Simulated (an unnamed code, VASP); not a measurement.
## Sn3GeO: VASP beside the unnamed code

The input INCAR:

```
SYSTEM = Sn3GeO
  ALGO = Normal
  EDIFF = 1E-7
  EDIFFG = -0.04
  ENCUT = 600
  GGA = PE
  IBRION = 2
  ISIF = 3
  ISMEAR = 0
  LASPH = .True.
  LCHARG = .False.
  LREAL = .False.
  LWAVE = .False.
  NELM = 100
  NSW = 90
  PREC = Accurate
  SIGMA = 0.1
```

File KPOINTS:

```
k-points
0
Gamma
  4 4 4
  0 0 0
```

File POSCAR:

```
Sn3GeO
1.0
    3.2778226300      1.8924517800      2.6763309300
   -3.2778226300      1.8924517800      2.6763309300
    0.0000000000     -3.7849035500      2.6763309300
Sn Ge O
3 1 1
Direct
    0.5299999700      0.8895000200      0.0175000000
    0.0175000000      0.5299999700      0.8895000200
    0.8895000200      0.0175000000      0.5299999700
    0.0319000000      0.0319000000      0.0319000000
    0.5000000000      0.5000000000      0.5000000000
```

Input for the unnamed code:

```yaml
crystal:
  lattice:
    - [3.27782263, 1.89245178, 2.67633093]
    - [-3.27782263, 1.89245178, 2.67633093]
    - [0.0, -3.78490355, 2.67633093]
  atoms:
    - { symbol: Sn, position: [0.52999997, 0.88950002, 0.0175] }
    - { symbol: Sn, position: [0.0175, 0.52999997, 0.88950002] }
    - { symbol: Sn, position: [0.88950002, 0.0175, 0.52999997] }
    - { symbol: Ge, position: [0.0319, 0.0319, 0.0319] }
    - { symbol: O, position: [0.5, 0.5, 0.5] }
basis:
  ecutwfc: 420
kpoints:
  mp_grid: { grid: [4, 4, 4] }
hamiltonian:
  xc: pbe
scf:
  occupations: { method: gaussian, width: 0.1 }
  lower_state_search: "off"
output:
  forces: true
  stress: true
  eigenvalues: true
relax:
  adjacent_minimum: "off"
  f_tol: 0.04
  max_steps: 70
  cell: { stress_tol: 0.4 }
```

Change from the starting cell: species swapped into the Ag3SI type (R3, No. 146).

Alike in both runs: task relaxation of cell and atoms; functional PBE; k mesh 4 × 4 × 4; occupations gaussian, width 0.1 eV; no spin polarisation.

|  | VASP | unnamed code |
| --- | --- | --- |
| version | VASP 6.6.1 | unnamed code |
| potentials or method | VASP PAW PBE potentials, release 64 (Sn_d, Ge_d, O), cutoff 600 eV | scalar-relativistic, plane waves, PAW |
| valence electrons in the cell | 62 | 62 |

The unnamed code gave:

| Property | Result |
| --- | --- |
| gap on the k mesh at the Fermi level, each at its own relaxed structure (eV) | none |
| relaxed volume (Å³/atom) | 24.05 |
| relaxed cell length with the largest relative difference (Å) | 4.939 |

Task: Estimate VASP's values.

Result: gap on the k mesh at the Fermi level, each at its own relaxed structure (eV): none; relaxed volume (Å³/atom): 23.70; relaxed cell length with the largest relative difference (Å): 4.912.

A gap of «none» marks a metal or a gap that the smearing closes.

Noted on VASP's run: the volume moved by over 15 %.

Run times:

- unnamed code: 233 s of wall time on 1 thread of an Intel Xeon at 2.5 GHz (Skylake/Cascade Lake), started by `dft run input.yaml --threads 1 --pin off --max-ram 2560MiB --backend cpu --events-out ev --progress --plain --runs-dir out`.

Each time is that of a single run on a shared host, so it is rough. The unnamed code's time covers its whole relaxation, of 21 steps. The unnamed code was a development build.
